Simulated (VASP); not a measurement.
# HfZrSe3 (P3m1) in VASP: further runs

Runs on HfZrSe3. Level: PBE. Tasks: single point, relaxation of cell and atoms.

Program: VASP 6.6.1. These are calculated values, not measurements. Logs are shortened: lines on timing, memory, paths and dates and some standing lists are left out, and cuts for length are marked.

## 1. The cell of the first run

The structure is trigonal, space group P3m1 (No. 156). The conventional cell has a = 3.750 Å, b = 3.750 Å, c = 10.125 Å, α = 90.00°, β = 90.00°, γ = 120.00°. Within 3.6 Å of Zr (site symmetry 3m) lie 6 Se at 2.69 to 2.76 Å. Hf (site symmetry 3m) has 6 Se at 2.67 to 2.71 Å within 3.5 Å. Within 3.5 Å of Se (site symmetry 3m) lie 3 Hf at 2.67 Å. Within 3.6 Å of Se (site symmetry 3m) lie 3 Hf at 2.71 Å and 3 Zr at 2.76 Å and 1 Se at 3.32 Å. Within 3.6 Å of Se (site symmetry 3m) lie 3 Zr at 2.69 Å and 1 Se at 3.32 Å.

## 2. Single point, PBE

File INCAR:

```
PREC = Accurate ; ENCUT = 500
EDIFF = 1E-6 ; ISMEAR = 0
SIGMA = 0.1 ; LREAL = False
LASPH = True ; NELM = 120
ALGO = Normal ; ISIF = 2
LWAVE = False ; LCHARG = False
GGA = PE ; NBANDS = 28
GGA_COMPAT = False
```

File KPOINTS:

```
regular mesh
0
Gamma
  6 6 2
```

File POSCAR:

```
HfZrSe3
1.0
    3.7495793701      0.0000000000      0.0000000000
   -1.8747896850      3.2472309880      0.0000000000
    0.0000000000      0.0000000000     10.1250028939
Zr Hf Se
1 1 3
Direct
    0.3333333333      0.6666666667      0.4846302981
    0.0000000000      0.0000000000      0.1537261194
    0.3333333333      0.6666666667      0.9987346738
    0.6666666667      0.3333333333      0.3151025919
    0.6666666667      0.3333333333      0.6428063169
```

Potentials or basis: VASP PAW PBE potentials, release 64 (Zr_sv, Hf_pv, Se).

Command:

```
> cat potpaw_PBE.64/Zr_sv/POTCAR potpaw_PBE.64/Hf_pv/POTCAR potpaw_PBE.64/Se/POTCAR > POTCAR
> mpirun -np 1 vasp_std > vasp.out
```

OUTCAR:

```text
PREC = Accurate
   ENCUT = 500
   EDIFF = 1E-6
   ISMEAR = 0
   LREAL = False
   LASPH = True
   NELM = 120
   ISIF = 2
   GGA = PE

 ion  position               nearest neighbor table
   1  0.333  0.667  0.485-   5 2.69   5 2.69   5 2.69   4 2.76   4 2.76   4 2.76
   2  0.000  0.000  0.154-   3 2.67   3 2.67   3 2.67   4 2.71   4 2.71   4 2.71
   3  0.333  0.667  0.999-   2 2.67   2 2.67   2 2.67
   4  0.667  0.333  0.315-   2 2.71   2 2.71   2 2.71   1 2.76   1 2.76   1 2.76
   5  0.667  0.333  0.643-   1 2.69   1 2.69   1 2.69

  LATTYP: Found a hexagonal cell.
 ALAT       =     3.7495793701
 C/A-ratio  =     2.7003036593

  Lattice vectors:

 A1 = (   3.7495793701,   0.0000000000,   0.0000000000)
 A2 = (  -1.8747896850,   3.2472309880,   0.0000000000)
 A3 = (   0.0000000000,   0.0000000000,  10.1250028939)

Analysis of symmetry for initial positions (statically):
=====================================================================
 Subroutine PRICEL returns:
 Original cell was already a primitive cell.

 Routine SETGRP: Setting up the symmetry group for a
 hexagonal supercell.

 Subroutine GETGRP returns: Found  6 space group operations
 (whereof  6 operations were pure point group operations)
 out of a pool of 24 trial point group operations.

The static configuration has the point symmetry C_3v.

Analysis of symmetry for dynamics (positions and initial velocities):
=====================================================================
 Subroutine PRICEL returns:
 Original cell was already a primitive cell.

 Routine SETGRP: Setting up the symmetry group for a
 hexagonal supercell.

 Subroutine GETGRP returns: Found  6 space group operations
 (whereof  6 operations were pure point group operations)
 out of a pool of 24 trial point group operations.

The dynamic configuration has the point symmetry C_3v.

 Subroutine INISYM returns: Found  6 space group operations
 (whereof  6 operations are pure point group operations),
 and found     1 'primitive' translations

----------------------------------------------------------------------------------------

                                     Primitive cell

  volume of cell :     123.2795

  direct lattice vectors                    reciprocal lattice vectors
     3.749579370  0.000000000  0.000000000     0.266696581  0.153977343  0.000000000
    -1.874789685  3.247230988  0.000000000     0.000000000  0.307954686  0.000000000
     0.000000000  0.000000000 10.125002894     0.000000000  0.000000000  0.098765404

  length of vectors
     3.749579370  3.749579370 10.125002894     0.307954686  0.307954686  0.098765404

  position of ions in fractional coordinates (direct lattice)
     0.333333333  0.666666667  0.484630298
     0.000000000  0.000000000  0.153726119
     0.333333333  0.666666667  0.998734674
     0.666666667  0.333333333  0.315102592
     0.666666667  0.333333333  0.642806317

  ion indices of the primitive-cell ions
   primitive index   ion index
                 1           1
                 2           2
                 3           3
                 4           4
                 5           5

----------------------------------------------------------------------------------------

 KPOINTS: regular mesh

Automatic generation of k-mesh.
 Grid dimensions read from file:
 generate k-points for:    6    6    2

 Generating k-lattice:

  Cartesian coordinates                     Fractional coordinates (reciprocal lattice)
     0.044449430  0.025662891  0.000000000     0.166666667  0.000000000  0.000000000
     0.000000000  0.051325781  0.000000000     0.000000000  0.166666667  0.000000000
     0.000000000  0.000000000  0.049382702     0.000000000  0.000000000  0.500000000

  Length of vectors
     0.051325781  0.051325781  0.049382702

  Shift w.r.t. Gamma in fractional coordinates (k-lattice)
     0.000000000  0.000000000  0.000000000

 Subroutine IBZKPT returns following result:
 ===========================================

 Found     14 irreducible k-points:

 Following reciprocal coordinates:
            Coordinates               Weight
  0.000000  0.000000  0.000000      1.000000
  0.166667  0.000000  0.000000      6.000000
  0.333333  0.000000  0.000000      6.000000
  0.500000  0.000000  0.000000      3.000000
  0.166667  0.166667  0.000000      6.000000
  0.333333  0.166667  0.000000     12.000000
  0.333333  0.333333  0.000000      2.000000
  0.000000  0.000000  0.500000      1.000000
  0.166667  0.000000  0.500000      6.000000
  0.333333  0.000000  0.500000      6.000000
  0.500000  0.000000  0.500000      3.000000
  0.166667  0.166667  0.500000      6.000000
  0.333333  0.166667  0.500000     12.000000
  0.333333  0.333333  0.500000      2.000000
   k-points           NKPTS =     14   k-points in BZ     NKDIM =     14   number of bands    NBANDS=     28
   number of dos      NEDOS =    301   number of ions     NIONS =      5
   total plane-waves  NPLWV =  62720
   dimension x,y,z NGX =    28 NGY =   28 NGZ =   80
   dimension x,y,z NGXF=    56 NGYF=   56 NGZF=  160
   ions per type =               1   1   3
   NGX,Y,Z   is equivalent  to a cutoff of  12.41, 12.41, 13.14 a.u.
   NGXF,Y,Z  is equivalent  to a cutoff of  24.83, 24.83, 26.27 a.u.
 SYSTEM =  unknown system
   PREC   = accura    normal or accurate (medium, high low for compatibility)
   ISTART =      0    job   : 0-new  1-cont  2-samecut
   ICHARG =      2    charge: 1-file 2-atom 10-const
   ISPIN  =      1    spin polarized calculation?
   LNONCOLLINEAR =      F non collinear calculations
   LSORBIT =      F    spin-orbit coupling
   LASPH  =      T    aspherical Exc in radial PAW
   ENCUT  =  500.0 eV  36.75 Ry    6.06 a.u.   6.84  6.84 18.46*2*pi/ulx,y,z
   NELM   =    120;   NELMIN=  2; NELMDL= -5     # of ELM steps
   EDIFF  = 0.1E-05   stopping-criterion for ELM
   LREAL  =      F    real-space projection
   EDIFFG = 0.1E-04   stopping-criterion for IOM
   NSW    =      0    number of steps for IOM
   IBRION =     -1    ionic relax: 0-MD 1-quasi-New 2-CG
   NFREE  =      0    steps in history (QN), initial steepest desc. (CG)
   ISIF   =      2    stress and relaxation
   ISYM   =      2    0-nonsym 1-usesym 2-fastsym
   POTIM  = 0.5000    time-step for ionic-motion
   TEBEG  =    0.0;   TEEND  =   0.0 temperature during run
   PSTRESS=    0.0 pullay stress
   NELECT =      40.0000    total number of electrons
   NUPDOWN=      -1.0000    fix difference up-down
   EMIN   =  10.00;   EMAX   =-10.00  energy-range for DOS
   EFERMI =   0.00;   METHOD = LEGACY
   ISMEAR =     0;   SIGMA  =   0.10  broadening in eV -4-tet -1-fermi 0-gaus
   EFERMI_NEDOS =   21; number of points for ismear=-14 and -15
   IALGO  =     38    algorithm
   IMIX   =      4    mixing-type and parameters
     AMIX     =   0.40;   BMIX     =  1.00
     AMIX_MAG =   1.60;   BMIX_MAG =  1.00
  volume/ion in A,a.u.               =      24.66       166.39
  Fermi-wavevector in a.u.,A,eV,Ry     =   1.124945  2.125837 17.218183  1.265501
  Thomas-Fermi vector in A             =   2.261619
   LORBIT       =      0    0 simple, 1 ext, 2 COOP (PROOUT), +10 PAW based schemes
   GGA     = PE    functional components
   LHFCALC =     F    Hartree Fock is set to
   AEXX    =    0.0000 exact exchange contribution
   IVDW    =     0    specifies the selected vdW correction
   LEPSILON=     F    determine dielectric tensor
   LRPA    =     F    only Hartree local field effects (RPA)
 non-spin polarized calculation
 Gauss-broadening in eV      SIGMA  =   0.10
  energy-cutoff  :      500.00
  volume of cell :      123.28
 maximum number of plane-waves:      3156
 NGX is ok and might be reduce to    28

 number of electron      40.0000000 magnetization

 Free energy of the ion-electron system (eV)
  ---------------------------------------------------
  ext. energy  EPLUGINS =         0.00000000
  ---------------------------------------------------
  free energy    TOTEN  =       -34.97401017 eV

  energy without entropy =      -34.96494092  energy(sigma->0) =      -34.96947555

 E-fermi :   5.1877     XC(G=0):  -9.6947

 val. band max:        5.1471323953   @ k =   0.3333   0.3333   0.0000
 cond. band min:       5.2645732294   @ k =   0.3333   0.0000   0.0000
 fundamental gap:      0.1174408341
 Fermi energy:         5.1877393770

 k-point     1 :       0.0000    0.0000    0.0000
  band No.  band energies     occupation
      1     -44.5403      2.00000
      2     -27.0722      2.00000
      3     -27.0333      2.00000
      4     -27.0333      2.00000
      5     -22.6805      2.00000
      6     -22.4903      2.00000
[... 20 lines left out ...]
     27       7.7672      0.00000
     28       7.7672      0.00000

 k-point     2 :       0.1667    0.0000    0.0000
  band No.  band energies     occupation
      1     -44.5367      2.00000
      2     -27.0679      2.00000
      3     -27.0642      2.00000
      4     -27.0410      2.00000
      5     -22.6678      2.00000
      6     -22.5429      2.00000
[... 20 lines left out ...]
     27       7.8324      0.00000
     28       8.0854      0.00000

 k-point     3 :       0.3333    0.0000    0.0000
  band No.  band energies     occupation
      1     -44.5296      2.00000
      2     -27.1342      2.00000
      3     -27.0562      2.00000
      4     -27.0501      2.00000
      5     -22.6460      2.00000
      6     -22.6423      2.00000
[... 20 lines left out ...]
     27       8.0470      0.00000
     28       8.6452      0.00000

 k-point     4 :       0.5000    0.0000    0.0000
  band No.  band energies     occupation
      1     -44.5261      2.00000
      2     -27.1672      2.00000
      3     -27.0638      2.00000
      4     -27.0427      2.00000
      5     -22.6964      2.00000
      6     -22.6296      2.00000
[... 268 lines left out ...]
     27       8.0511      0.00000
     28       8.2922      0.00000

 k-point    13 :       0.3333    0.1667    0.5000
  band No.  band energies     occupation
      1     -44.5261      2.00000
      2     -27.1498      2.00000
      3     -27.0815      2.00000
      4     -27.0428      2.00000
      5     -22.6715      2.00000
      6     -22.6296      2.00000
[... 20 lines left out ...]
     27       7.9709      0.00000
     28       8.4930      0.00000

 k-point    14 :       0.3333    0.3333    0.5000
  band No.  band energies     occupation
      1     -44.5243      2.00000
      2     -27.1261      2.00000
      3     -27.1256      2.00000
      4     -27.0393      2.00000
      5     -22.6537      2.00000
      6     -22.6233      2.00000
[... 20 lines left out ...]
     27       8.2409      0.00000
     28       8.6510      0.00000

------------------------ aborting loop because EDIFF is reached ----------------------------------------

  FORCE on cell =-STRESS in cart. coord.  units (eV):
  Direction    XX          YY          ZZ          XY          YZ          ZX
  --------------------------------------------------------------------------------------
  -------------------------------------------------------------------------------------
  Total        0.0737610      0.0737610      0.3777929      0.0000000      0.0000000     -0.0000000
  in kB        0.9586205      0.9586205      4.9099101      0.0000000      0.0000000     -0.0000000
  external PRESSURE =       2.2757171 kB  Pullay stress =       0.0000000 kB

 VOLUME and BASIS-vectors are now :
 -----------------------------------------------------------------------------
  energy-cutoff  :      500.00
  volume of cell :      123.28
      direct lattice vectors                 reciprocal lattice vectors
     3.749579370  0.000000000  0.000000000     0.266696581  0.153977343  0.000000000
    -1.874789685  3.247230988  0.000000000     0.000000000  0.307954686  0.000000000
     0.000000000  0.000000000 10.125002894     0.000000000  0.000000000  0.098765404

 POSITION                                       TOTAL-FORCE (eV/Angst)
 -----------------------------------------------------------------------------------
     -0.00000      2.16482      4.90688         0.000000     -0.000000     -0.288122
      0.00000      0.00000      1.55648        -0.000000      0.000000      0.123686
     -0.00000      2.16482     10.11219         0.000000      0.000000     -0.011892
      1.87479      1.08241      3.19041        -0.000000      0.000000     -0.130970
      1.87479      1.08241      6.50842        -0.000000      0.000000      0.307299
 -----------------------------------------------------------------------------------
    total drift:                                0.000000     -0.000000     -0.000166

  FREE ENERGIE OF THE ION-ELECTRON SYSTEM (eV)
  ---------------------------------------------------
  free  energy   TOTEN  =       -34.9740101685 eV

  energy  without entropy=      -34.9649409249  energy(sigma->0) =      -34.96947555
```

It used 68 s of CPU time on 1 thread of Intel Xeon 8481C (shared host).

What came out:

| Quantity | Value |
| --- | --- |
| Free energy | -34.9740 eV |
| Pressure | 0.2 GPa |
| Largest force | 0.307 eV/Å |
| Band gap on the k mesh | zero (bands 20 and 21 overlap by 0.05 eV) |

Forces in eV/Å, atoms in the order of the input:
```
Zr   0.000  0.000 -0.288
Hf   0.000  0.000  0.124
Se   0.000  0.000 -0.012
Se   0.000  0.000 -0.131
Se   0.000  0.000  0.307
```

Caveat: spin-orbit coupling is left out, which moves the levels of the heavy elements; this functional lacks dispersion, which binds layers or chains, so the pressure and a relaxed spacing across them are unreliable.

(Continued in part 2 of 2.)

The gap in the log of VASP goes by the Fermi energy; the results here count the filled bands.